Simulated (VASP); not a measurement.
# AlFe (Pm-3m) in VASP: a series of runs

Runs on AlFe. Level: PBEsol. Tasks: relaxation of cell and atoms.

Everything below comes from runs of VASP 6.6.1. Logs are shortened: lines on timing, memory, paths and dates and some standing lists are left out, and cuts for length are marked.

**1. The cell of the first run**

Symmetry: Pm-3m, No. 221, cubic system. The conventional cell has a = 2.910 Å, b = 2.910 Å, c = 2.910 Å, α = 90.00°, β = 90.00°, γ = 90.00°. Fe (site symmetry m-3m) has 8 Al at 2.52 Å and 6 Fe at 2.91 Å within 3.3 Å. Al (site symmetry m-3m) has 8 Fe at 2.52 Å and 6 Al at 2.91 Å within 3.3 Å.

**2. Relaxation of cell and atoms, PBEsol, collinear spin, ferromagnetic start, target pressure 2 GPa, at which the enthalpy is minimised**

INCAR reads:

```
ALGO     = Normal         # electronic algorithm
EDIFF    = 1E-6           # SCF threshold, eV
EDIFFG   = -0.01          # ionic threshold
ENCUT    = 600            # plane-wave cutoff, eV
GGA      = PS             # functional
IBRION   = 2              # ionic algorithm
ISIF     = 3              # what is computed and relaxed
ISMEAR   = -1             # smearing method
ISPIN    = 2              # spin polarisation
LASPH    = T              # aspherical terms in the spheres
LCHARG   = F              # write CHGCAR
LMAXMIX  = 4              # l up to which the mixer works
LORBIT   = 11             # projections on sites
LREAL    = F              # projectors in reciprocal space
LWAVE    = F              # write WAVECAR
MAGMOM   = 3 0            # initial moments
NELM     = 150            # most SCF steps
NSW      = 60             # ionic steps
PREC     = Accurate       # precision mode
PSTRESS  = 20.0         
SIGMA    = 0.05           # smearing width, eV
```

KPOINTS reads:

```
k-points
0
Gamma
  9 9 9
```

POSCAR reads:

```
AlFe
1.0
    2.9100000000      0.0000000000      0.0000000000
    0.0000000000      2.9100000000      0.0000000000
    0.0000000000      0.0000000000      2.9100000000
Fe Al
1 1
Direct
    0.5000000000      0.5000000000      0.5000000000
    0.0000000000      0.0000000000      0.0000000000
```

Potentials or basis: VASP PAW PBE potentials, release 64 (Fe, Al).

Launch:

```bash
$ cat potpaw_PBE.64/Fe/POTCAR potpaw_PBE.64/Al/POTCAR > POTCAR
$ mpirun -np 1 vasp_std > vasp.out
```

OUTCAR:

```text
EDIFF = 1E-6
   EDIFFG = -0.01
   ENCUT = 600
   GGA = PS
   IBRION = 2
   ISIF = 3
   ISMEAR = -1
   ISPIN = 2
   LASPH = T
   LORBIT = 11
   LREAL = F
   NELM = 150
   NSW = 60
   PREC = Accurate
   PSTRESS = 20.0

 ion  position               nearest neighbor table
   1  0.500  0.500  0.500-   2 2.52   2 2.52   2 2.52   2 2.52   2 2.52   2 2.52   2 2.52   2 2.52

   2  0.000  0.000  0.000-   1 2.52   1 2.52   1 2.52   1 2.52   1 2.52   1 2.52   1 2.52   1 2.52

  LATTYP: Found a simple cubic cell.
 ALAT       =     2.9100000000

  Lattice vectors:

 A1 = (   2.9100000000,   0.0000000000,   0.0000000000)
 A2 = (   0.0000000000,   2.9100000000,   0.0000000000)
 A3 = (   0.0000000000,   0.0000000000,   2.9100000000)

Analysis of symmetry for initial positions (statically):
=====================================================================
 Subroutine PRICEL returns:
 Original cell was already a primitive cell.

 Routine SETGRP: Setting up the symmetry group for a
 simple cubic supercell.

 Subroutine GETGRP returns: Found 48 space group operations
 (whereof 48 operations were pure point group operations)
 out of a pool of 48 trial point group operations.

The static configuration has the point symmetry O_h .

Analysis of symmetry for dynamics (positions and initial velocities):
=====================================================================
 Subroutine PRICEL returns:
 Original cell was already a primitive cell.

 Routine SETGRP: Setting up the symmetry group for a
 simple cubic supercell.

 Subroutine GETGRP returns: Found 48 space group operations
 (whereof 48 operations were pure point group operations)
 out of a pool of 48 trial point group operations.

The dynamic configuration has the point symmetry O_h .

Analysis of structural, dynamic, and magnetic symmetry:
=====================================================================
 Subroutine PRICEL returns:
 Original cell was already a primitive cell.

 Routine SETGRP: Setting up the symmetry group for a
 simple cubic supercell.

 Subroutine GETGRP returns: Found 48 space group operations
 (whereof 48 operations were pure point group operations)
 out of a pool of 48 trial point group operations.

The overall configuration has the point symmetry O_h .

 Subroutine INISYM returns: Found 48 space group operations
 (whereof 48 operations are pure point group operations),
 and found     1 'primitive' translations

----------------------------------------------------------------------------------------

                                     Primitive cell

  volume of cell :      24.6422

  direct lattice vectors                    reciprocal lattice vectors
     2.910000000  0.000000000  0.000000000     0.343642612  0.000000000  0.000000000
     0.000000000  2.910000000  0.000000000     0.000000000  0.343642612  0.000000000
     0.000000000  0.000000000  2.910000000     0.000000000  0.000000000  0.343642612

  length of vectors
     2.910000000  2.910000000  2.910000000     0.343642612  0.343642612  0.343642612

  position of ions in fractional coordinates (direct lattice)
     0.500000000  0.500000000  0.500000000
     0.000000000  0.000000000  0.000000000

  ion indices of the primitive-cell ions
   primitive index   ion index
                 1           1
                 2           2

----------------------------------------------------------------------------------------

 KPOINTS: k-points

Automatic generation of k-mesh.
 Grid dimensions read from file:
 generate k-points for:    9    9    9

 Generating k-lattice:

  Cartesian coordinates                     Fractional coordinates (reciprocal lattice)
     0.038182512  0.000000000  0.000000000     0.111111111  0.000000000  0.000000000
     0.000000000  0.038182512  0.000000000     0.000000000  0.111111111  0.000000000
     0.000000000  0.000000000  0.038182512     0.000000000  0.000000000  0.111111111

  Length of vectors
     0.038182512  0.038182512  0.038182512

  Shift w.r.t. Gamma in fractional coordinates (k-lattice)
     0.000000000  0.000000000  0.000000000

 Subroutine IBZKPT returns following result:
 ===========================================

 Found     35 irreducible k-points:

 Following reciprocal coordinates:
            Coordinates               Weight
  0.000000  0.000000  0.000000      1.000000
  0.111111  0.000000  0.000000      6.000000
  0.222222  0.000000  0.000000      6.000000
  0.333333  0.000000  0.000000      6.000000
  0.444444  0.000000  0.000000      6.000000
  0.111111  0.111111  0.000000     12.000000
[... 16 lines left out ...]
  0.333333  0.333333  0.111111     24.000000
  0.444444  0.333333  0.111111     48.000000
 [... further k-points ...]
   k-points           NKPTS =     35   k-points in BZ     NKDIM =     35   number of bands    NBANDS=     11
   number of dos      NEDOS =    301   number of ions     NIONS =      2
   total plane-waves  NPLWV =  13824
   dimension x,y,z NGX =    24 NGY =   24 NGZ =   24
   dimension x,y,z NGXF=    48 NGYF=   48 NGZF=   48
   ions per type =               1   1
   NGX,Y,Z   is equivalent  to a cutoff of  13.71, 13.71, 13.71 a.u.
   NGXF,Y,Z  is equivalent  to a cutoff of  27.42, 27.42, 27.42 a.u.
 SYSTEM =  unknown system
   PREC   = accura    normal or accurate (medium, high low for compatibility)
   ISTART =      0    job   : 0-new  1-cont  2-samecut
   ICHARG =      2    charge: 1-file 2-atom 10-const
   ISPIN  =      2    spin polarized calculation?
   LNONCOLLINEAR =      F non collinear calculations
   LSORBIT =      F    spin-orbit coupling
   LASPH  =      T    aspherical Exc in radial PAW
   ENCUT  =  600.0 eV  44.10 Ry    6.64 a.u.   5.81  5.81  5.81*2*pi/ulx,y,z
   NELM   =    150;   NELMIN=  2; NELMDL= -5     # of ELM steps
   EDIFF  = 0.1E-05   stopping-criterion for ELM
   LREAL  =      F    real-space projection
   EDIFFG = -.1E-01   stopping-criterion for IOM
   NSW    =     60    number of steps for IOM
   IBRION =      2    ionic relax: 0-MD 1-quasi-New 2-CG
   NFREE  =      1    steps in history (QN), initial steepest desc. (CG)
   ISIF   =      3    stress and relaxation
   ISYM   =      2    0-nonsym 1-usesym 2-fastsym
   POTIM  = 0.5000    time-step for ionic-motion
   TEBEG  =    0.0;   TEEND  =   0.0 temperature during run
   PSTRESS=   20.0 pullay stress
   NELECT =      11.0000    total number of electrons
   NUPDOWN=      -1.0000    fix difference up-down
   EMIN   =  10.00;   EMAX   =-10.00  energy-range for DOS
   EFERMI =   0.00;   METHOD = LEGACY
   ISMEAR =    -1;   SIGMA  =   0.05  broadening in eV -4-tet -1-fermi 0-gaus
   EFERMI_NEDOS =   21; number of points for ismear=-14 and -15
   IALGO  =     38    algorithm
   IMIX   =      4    mixing-type and parameters
     AMIX     =   0.40;   BMIX     =  1.00
     AMIX_MAG =   1.60;   BMIX_MAG =  1.00
  volume/ion in A,a.u.               =      12.32        83.15
  Fermi-wavevector in a.u.,A,eV,Ry     =   1.251160  2.364349 21.298567  1.565401
  Thomas-Fermi vector in A             =   2.385120
   LORBIT       =     11    0 simple, 1 ext, 2 COOP (PROOUT), +10 PAW based schemes
   GGA     = PS    functional components
   LHFCALC =     F    Hartree Fock is set to
   AEXX    =    0.0000 exact exchange contribution
   IVDW    =     0    specifies the selected vdW correction
   LEPSILON=     F    determine dielectric tensor
   LRPA    =     F    only Hartree local field effects (RPA)
 conjugate gradient relaxation of ions
 spin polarized calculation
  energy-cutoff  :      600.00
  volume of cell :       24.64
 maximum number of plane-waves:       843
 NGX is ok and might be reduce to    24

--------------------------------------- Ionic step        1  -------------------------------------------

 number of electron      10.9999994 magnetization       0.6563925

 Free energy of the ion-electron system (eV)
  ---------------------------------------------------
  ext. energy  EPLUGINS =         0.00000000
  ---------------------------------------------------
  free energy    TOTEN  =       -13.68416685 eV

  energy without entropy =      -13.66513827  energy(sigma->0) =      -13.67465256

------------------------ aborting loop because EDIFF is reached ----------------------------------------

  FORCE on cell =-STRESS in cart. coord.  units (eV):
  Direction    XX          YY          ZZ          XY          YZ          ZX
  --------------------------------------------------------------------------------------
  -------------------------------------------------------------------------------------
  Total       -1.6951807     -1.6951807     -1.6951807      0.0000000      0.0000000      0.0000000
  in kB     -110.2167533   -110.2167533   -110.2167533      0.0000000      0.0000000      0.0000000
  external PRESSURE =    -130.2167533 kB  Pullay stress =      20.0000000 kB
[... 61 lines left out ...]
  enthalpy is  TOTEN    =       -13.3843920930 eV   P V=        0.2651459442

--------------------------------------- Ionic step        3  -------------------------------------------

 number of electron      11.0000006 magnetization       0.5883677

 Free energy of the ion-electron system (eV)
  ---------------------------------------------------
  ext. energy  EPLUGINS =         0.00000000
  ---------------------------------------------------
  free energy    TOTEN  =       -13.74234163 eV

  energy without entropy =      -13.72511373  energy(sigma->0) =      -13.73372768

 E-fermi :   8.2757     XC(G=0): -12.4534

 val. band max:        8.2644505840   @ k =   0.4444   0.2222   0.1111
 cond. band min:       8.3380288415   @ k =   0.4444   0.4444   0.2222
 fundamental gap:      0.0735782576
 Fermi energy:         8.2757475948

 spin component 1

 k-point     1 :       0.0000    0.0000    0.0000
  band No.  band energies     occupation
      1      -2.3153      1.00000
      2       5.6834      1.00000
      3       5.6834      1.00000
      4       8.0263      0.99324
      5       8.0263      0.99324
      6       8.0263      0.99324
      7      14.9211      0.00000
      8      14.9211      0.00000
      9      14.9211      0.00000
     10      17.8709      0.00000
     11      17.8709      0.00000
[... 309 lines left out ...]
 k-point    24 :       0.4444    0.3333    0.1111
  band No.  band energies     occupation
      1       2.7538      1.00000
      2       4.4954      1.00000
      3       5.9883      1.00000
      4       6.7067      1.00000
      5       7.4771      1.00000
      6       7.6189      1.00000
      7       9.3394      0.00000
      8      12.9189      0.00000
      9      14.2776      0.00000
     10      18.6712      0.00000
     11      20.8464      0.00000

 [... further k-points ...]

 spin component 2

 k-point     1 :       0.0000    0.0000    0.0000
  band No.  band energies     occupation
      1      -2.3027      1.00000
      2       5.9790      1.00000
      3       5.9790      1.00000
      4       8.7364      0.00010
      5       8.7364      0.00010
      6       8.7364      0.00010
      7      14.9550      0.00000
      8      14.9550      0.00000
      9      14.9550      0.00000
     10      17.9432      0.00000
     11      17.9432      0.00000
[... 351 lines left out ...]
  FREE ENERGIE OF THE ION-ELECTRON SYSTEM (eV)
  ---------------------------------------------------
  free  energy   TOTEN  =       -13.7423416303 eV

  energy  without entropy=      -13.7251137302  energy(sigma->0) =      -13.73372768

  enthalpy is  TOTEN    =       -13.4576376802 eV   P V=        0.2847039501

 reached required accuracy - stopping structural energy minimisation

 total charge

# of ion       s       p       d       tot
------------------------------------------
    1        0.451   0.535   6.530   7.517
    2        0.405   0.454   0.000   0.859
--------------------------------------------------
tot          0.856   0.989   6.530   8.376

 magnetization (x)

# of ion       s       p       d       tot
------------------------------------------
    1       -0.002   0.002   0.623   0.623
    2       -0.006  -0.013   0.000  -0.019
--------------------------------------------------
tot         -0.008  -0.011   0.623   0.604
```

Wall time 19 s (1 thread of Intel Xeon 6975P-C (Granite Rapids), shared host); peak memory 0.16 GiB.

Results:

```yaml
Free_energy: -13.7423 eV
Relaxed_volume: 11.40 Å³/atom
Relaxed_cell: a = 2.836 Å, b = 2.836 Å, c = 2.836 Å, α = 90.00°, β = 90.00°, γ = 90.00°
Space_group_after_relaxing_to_0.1_Å: Pm-3m (No. 221)
Energy_change_on_relaxing_the_run_minimises_the_enthalpy: -29.1 meV/atom
Ionic_steps: 3
Pressure_after_relaxing: 1.9 GPa
Net_moment: 0.59 μB per cell
Site_moments: Fe +0.62; Al -0.02 μB
Valence_electrons_inside_the_program's_atomic_spheres: Fe 7.52; Al 0.86
```

The path:
```tsv
step	energy change (eV)	largest force (eV/Å)	pressure (GPa)	volume (Å³)
1	0.0000	0.0000	-11.02	24.64
2	0.0346	0.0000	18.05	21.24
3	-0.0582	0.0000	1.89	22.81
```

Final structure:
```cif
data_structure
_symmetry_space_group_name_H-M 'P 1'
_symmetry_Int_Tables_number 1
_cell_length_a 2.8359
_cell_length_b 2.8359
_cell_length_c 2.8359
_cell_angle_alpha 90.000
_cell_angle_beta 90.000
_cell_angle_gamma 90.000
_cell_volume 22.81
loop_
_atom_site_label
_atom_site_type_symbol
_atom_site_fract_x
_atom_site_fract_y
_atom_site_fract_z
_atom_site_occupancy
Fe1 Fe 0.50000 0.50000 0.50000 1
Al1 Al 0.00000 0.00000 0.00000 1
```

Caveat: the cell is relaxed towards a set pressure, so the run minimises the enthalpy, not the energy; the PAW data sets were made with another functional, which shifts forces and pressure a little.

**3. Relaxation of cell and atoms, PBEsol, collinear spin, ferromagnetic start, target pressure 5 GPa, at which the enthalpy is minimised**

INCAR reads:

```
PREC     = Accurate       # precision mode
ENCUT    = 600            # plane-wave cutoff, eV
EDIFF    = 1E-6           # SCF threshold, eV
ISMEAR   = -1             # smearing method
SIGMA    = 0.05           # smearing width, eV
LREAL    = False          # projectors in reciprocal space
LASPH    = True           # aspherical terms in the spheres
NELM     = 150            # most SCF steps
ALGO     = Fast           # electronic algorithm
ISIF     = 3              # what is computed and relaxed
LWAVE    = False          # write WAVECAR
LCHARG   = False          # write CHGCAR
ISPIN    = 2              # spin polarisation
MAGMOM   = 3 0            # initial moments
LORBIT   = 11             # projections on sites
LMAXMIX  = 4              # l up to which the mixer works
GGA      = PS             # functional
IBRION   = 2              # ionic algorithm
NSW      = 60             # ionic steps
EDIFFG   = -0.01          # ionic threshold
PSTRESS  = 50.0
```

KPOINTS reads:

```
regular mesh
0
Gamma
  9 9 9
```

POSCAR is that of step 2.

Potentials or basis: VASP PAW PBE potentials, release 64 (Fe, Al).

Launch:

```bash
$ cat potpaw_PBE.64/Fe/POTCAR potpaw_PBE.64/Al/POTCAR > POTCAR
$ mpirun -np 1 vasp_std > vasp.out
```

Wall time 23 s (1 thread of Intel Xeon 6975P-C (Granite Rapids), shared host); peak memory 0.17 GiB.

It converged, with:

* Free energy: -13.7359 eV
* Relaxed volume: 11.25 Å³/atom
* Relaxed cell: a = 2.823 Å, b = 2.823 Å, c = 2.823 Å, α = 90.00°, β = 90.00°, γ = 90.00°
* Space group after relaxing (to 0.1 Å): Pm-3m (No. 221)
* Energy change on relaxing (the run minimises the enthalpy): -25.9 meV/atom
* Ionic steps: 3
* Pressure after relaxing: 4.9 GPa
* Net moment: 0.57 μB per cell
* Site moments: Fe +0.61; Al -0.02 μB
* Valence electrons inside the program's atomic spheres: Fe 7.55; Al 0.87

Step by step:
| step | energy change (eV) | largest force (eV/Å) | pressure (GPa) | volume (Å³) |
| --- | --- | --- | --- | --- |
| 1 | 0.0000 | 0.0000 | -11.13 | 24.64 |
| 2 | 0.1443 | 0.0000 | 28.33 | 20.48 |
| 3 | -0.0517 | 0.0000 | 4.91 | 22.49 |

Final structure:
```
Fe Al
1.0
     2.82273    0.00000    0.00000
     0.00000    2.82273    0.00000
     0.00000    0.00000    2.82273
Fe Al
1 1
Cartesian
  1.4114 1.4114 1.4114
  0.0000 0.0000 0.0000
```

Levels at points of the mesh, in eV from the Fermi level:
Spin up:
| k point | band 2 | band 3 | band 4 | band 5 | band 6 | band 7 | band 8 | band 9 | band 10 | band 11 |
| --- | --- | --- | --- | --- | --- | --- | --- | --- | --- | --- |
| (0.00, 0.00, 0.00) | -2.63 | -2.63 | -0.23 | -0.23 | -0.23 | 6.74 | 6.74 | 6.74 | 9.68 | 9.68 |
Spin down:
```csv
k point,band 2,band 3,band 4,band 5,band 6,band 7,band 8,band 9
"(0.00, 0.00, 0.00)",-2.35,-2.35,0.46,0.46,0.46,6.78,6.78,6.78
```

Caveat: the cell is relaxed towards a set pressure, so the run minimises the enthalpy, not the energy; the PAW data sets were made with another functional, which shifts forces and pressure a little.
